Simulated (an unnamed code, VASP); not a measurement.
One calculation of MgF, two programs

```
CELL_PARAMETERS angstrom
1.42503 -7.52591 0.00000
1.42503 7.52591 0.00000
0.00000 0.00000 2.85546
ATOMIC_POSITIONS crystal
Mg 0.33307 0.66693 0.75000
Mg 0.66693 0.33307 0.25000
F 0.10610 0.89390 0.75000
F 0.89390 0.10610 0.25000
```

Alike in both runs: functional PBE; k mesh 6 × 6 × 6; occupations gaussian, width 0.1 eV; no spin polarisation.

The unnamed code relaxed the structure, and its values are those at the end. VASP's run is a single point on that final structure, the one shown.

|  | VASP | unnamed code |
| --- | --- | --- |
| version | VASP 6.6.1 | unnamed code |
| potentials or method | VASP PAW PBE potentials, release 64 (Mg, F) | scalar-relativistic, plane waves, PAW |
| plane-wave cutoff (eV) | 520 | 420 |
| valence electrons in the cell | 18 | 34 |

|  | VASP | unnamed code | unnamed code less VASP |
| --- | --- | --- | --- |
| gap on the k mesh at the Fermi level (eV) | none | none | - |
| pressure (GPa) | -0.3 | 0.1 | +0.41 |
| rms of the force components (eV/Å) | 0.008 | 0.001 | -0.0073 |

A gap of «none» marks a metal or a gap that the smearing closes. VASP's potentials hold 18 valence electrons a cell and the unnamed code's 34, so a difference there can come from the potentials and not from the codes.

The k mesh is coarse, so the values compare programs but aren't converged.

How long it took:

- unnamed code: 126 s of wall time on 1 thread of an Arm Neoverse V2, started by `dft run input.yaml --threads 1 --pin off --max-ram 2560MiB --backend cpu --events-out ev --progress --plain --runs-dir out`.

Each run was timed once on a host shared with other jobs, which can slow it. The unnamed code's time covers its whole relaxation, of 32 steps. The unnamed code was a development build.
